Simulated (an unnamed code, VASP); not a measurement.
**Two plane-wave programs on PbO**

File INCAR:

```
  PREC = Accurate
  ENCUT = 600
  EDIFF = 1E-6
  ISMEAR = 0
  SIGMA = 0.02
  LREAL = F
  LASPH = T
  NELM = 120
  ALGO = Normal
  ISIF = 2
  LWAVE = F
  LCHARG = F
  GGA = PE
  NBANDS = 28
  GGA_COMPAT = F
```

KPOINTS

```
Automatic mesh
0
Gamma
  8 8 6
```

The input POSCAR:

```
PbO
1.0
    3.9029402880      0.0000000000      0.0000000000
    0.0000000000      3.9493215360      0.0397440000
    0.0000000000      0.0502200000      4.9414973400
Pb O
2 2
Direct
    0.0000000000      0.4547836367      0.2640088979
    0.5000000000      0.0254551992      0.7672981114
    0.0000000000     -0.0084816037     -0.0173885769
    0.5000000000      0.5282427678     -0.0139184323
```

Input for the unnamed code:

```yaml
crystal:
  lattice:
    - [3.902940288, 0.0, 0.0]
    - [0.0, 3.949321536, 0.039744]
    - [0.0, 0.05022, 4.94149734]
  atoms:
    - { symbol: Pb, position: [0.0, 0.4547836367, 0.2640088979] }
    - { symbol: Pb, position: [0.5, 0.0254551992, 0.7672981114] }
    - { symbol: O, position: [0.0, -0.0084816037, -0.0173885769] }
    - { symbol: O, position: [0.5, 0.5282427678, -0.0139184323] }
basis:
  ecutwfc: 420
kpoints:
  mp_grid: { grid: [8, 8, 6] }
hamiltonian:
  xc: pbe
scf:
  occupations: { method: gaussian, width: 0.02 }
output:
  forces: true
  stress: true
  eigenvalues: true
```

Alike in both runs: task single point; functional PBE; k mesh 8 × 8 × 6; occupations gaussian, width 0.02 eV; no spin polarisation.

|  | VASP | unnamed code |
| --- | --- | --- |
| version | VASP 6.6.1 | unnamed code |
| potentials or method | VASP PAW PBE potentials, release 64 (Pb_d, O) | scalar-relativistic, plane waves, PAW |
| plane-wave cutoff (eV) | 600 | 420 |
| valence electrons in the cell | 40 | 40 |

|  | VASP | unnamed code | unnamed code less VASP |
| --- | --- | --- | --- |
| gap on the k mesh at the Fermi level (eV) | 0.84 | 0.83 | -0.008 |
| least direct gap on the mesh (eV) | 1.74 | 1.75 | +0.002 |
| pressure (GPa) | 6.2 | 6.2 | -0.04 |
| traceless stress, the component that is largest in VASP (GPa) | -2.88 | -2.86 | +0.013 |
| rms of the force components (eV/Å) | 0.787 | 0.780 | -0.0063 |

Atom by atom the forces differ by 0.017 eV/Å (rms over components).

Neither program's run includes spin-orbit coupling.

How long it took:

- unnamed code: 42 s of wall time on 1 thread (processor not recorded), started by `dft run input.yaml --threads 1 --pin off --max-ram 1331MiB --backend cpu --events-out ev --progress --plain --runs-dir out`.

Each run was timed once on a shared host, so it is rough. A run may also have computed things that aren't shown. The unnamed code was a development build. These times show the scale of the cost.
